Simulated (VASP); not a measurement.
A run of VASP 6.6.1 is set up as follows.

The input INCAR:

```
SYSTEM = HfO2
PREC = Accurate ; ENCUT = 520
EDIFF = 1E-6 ; ISMEAR = 0
SIGMA = 0.02 ; LREAL = .FALSE.
LASPH = .TRUE. ; NELM = 120
ALGO = Normal ; ISIF = 2
LWAVE = .FALSE. ; LCHARG = .TRUE.
LDIPOL = .TRUE. ; IDIPOL = 3
DIPOL = 0.5 0.5 0.500 ; GGA = PE
IVDW = 12 ; LELF = .TRUE.
LVHAR = .TRUE. ; LVACPOTAV = .TRUE.
NBANDS = 18 ; GGA_COMPAT = .FALSE.
NELMDL = -8
```

Contents of KPOINTS:

```
regular mesh
0
G
  12 12 1
  0 0 0
```

Contents of POSCAR:

```
HfO2
1.0
    3.3580000000      0.0000000000      0.0000000000
   -1.6790000000      2.9081133059      0.0000000000
    0.0000000000      0.0000000000     32.0000000000
Hf O
1 2
Direct
    0.0000000000      0.0000000000      0.5000000000
    0.3333333333      0.6666666667      0.5389687500
    0.3333333333      0.6666666667      0.4610312500
```

Potentials or basis: VASP PAW PBE potentials, release 64 (Hf_pv, O).

Run with:

```console
$ cat potpaw_PBE.64/Hf_pv/POTCAR potpaw_PBE.64/O/POTCAR > POTCAR
$ mpirun -np 1 vasp_std > vasp.out
```

(1) Estimate the band gap on the k mesh.

(2) Predict the dispersion energy per atom.

(3) What does it give for the largest force?

Answers

(1) 1.71 eV (least direct gap 1.81 eV).

(2) -0.096 eV.

(3) 2.352 eV/Å.

Caveat: spin-orbit coupling is left out, which moves the levels of the heavy elements.

Timing: the PBE+D3(BJ) single point behind this (3 atoms in its input) took 3.4 min on one MPI rank of Intel Xeon 8481C. The host was shared with other jobs, which can slow a run.
